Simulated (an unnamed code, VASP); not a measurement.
# Two plane-wave programs on CaScC4N4

```
Ca Sc C N
1.0
     8.26995    0.00000    0.00000
     0.00000    8.26995    0.00000
     0.00000    0.00000    4.21909
Ca Sc C N
1 1 4 4
Direct
  0.00000 0.00000 0.00000
  0.50000 0.50000 0.00000
  0.21364 0.78636 0.00000
  0.78636 0.21364 0.00000
  0.21364 0.21364 0.00000
  0.78636 0.78636 0.00000
  0.31387 0.68613 0.00000
  0.68613 0.31387 0.00000
  0.31387 0.31387 0.00000
  0.68613 0.68613 0.00000
```

Alike in both runs: functional PBE; k mesh 2 × 2 × 4; occupations gaussian, width 0.1 eV; no spin polarisation.

The unnamed code relaxed the structure, and its values are those at the end. VASP's run is a single point on that final structure, the one shown.

|  | VASP | unnamed code |
| --- | --- | --- |
| version | VASP 6.6.1 | unnamed code |
| potentials or method | VASP PAW PBE potentials, release 64 (Ca_sv, Sc_sv, C, N) | scalar-relativistic, plane waves, PAW |
| plane-wave cutoff (eV) | 520 | 420 |
| valence electrons in the cell | 57 | 57 |

VASP gave:

| Property | Result |
| --- | --- |
| gap on the k mesh at the Fermi level (eV) | none |
| pressure (GPa) | 0.3 |
| rms of the force components (eV/Å) | 0.187 |

Estimate the unnamed code's values.

gap on the k mesh at the Fermi level (eV): none; pressure (GPa): 0.0; rms of the force components (eV/Å): 0.002.

A gap of «none» marks a metal or a gap that the smearing closes. One of these differences is far larger than is usual between the two programs; its cause wasn't traced.

The k mesh is coarse, so the values compare programs but aren't converged. Noted on VASP's run: the standard files for N, O and F lose accuracy on very short bonds.

Cost of the runs:

|  | unnamed code | VASP |
| --- | --- | --- |
| wall time | 36 s | not given |
| run on | 1 thread | 1 core |
| processor | Intel Xeon 6975P-C (Granite Rapids) | Intel Xeon Platinum 8559C (Emerald Rapids) |
| launch command | `dft run input.yaml --threads 1 --pin off --max-ram 2560MiB --backend cpu --events-out ev --progress --plain --runs-dir out` | `mpirun -np 1 vasp_std > vasp.out` |

Each run was timed once on a shared host, so it is rough. The unnamed code's time covers its whole relaxation, of 9 steps. The unnamed code was a development build. These times show the scale of the cost.
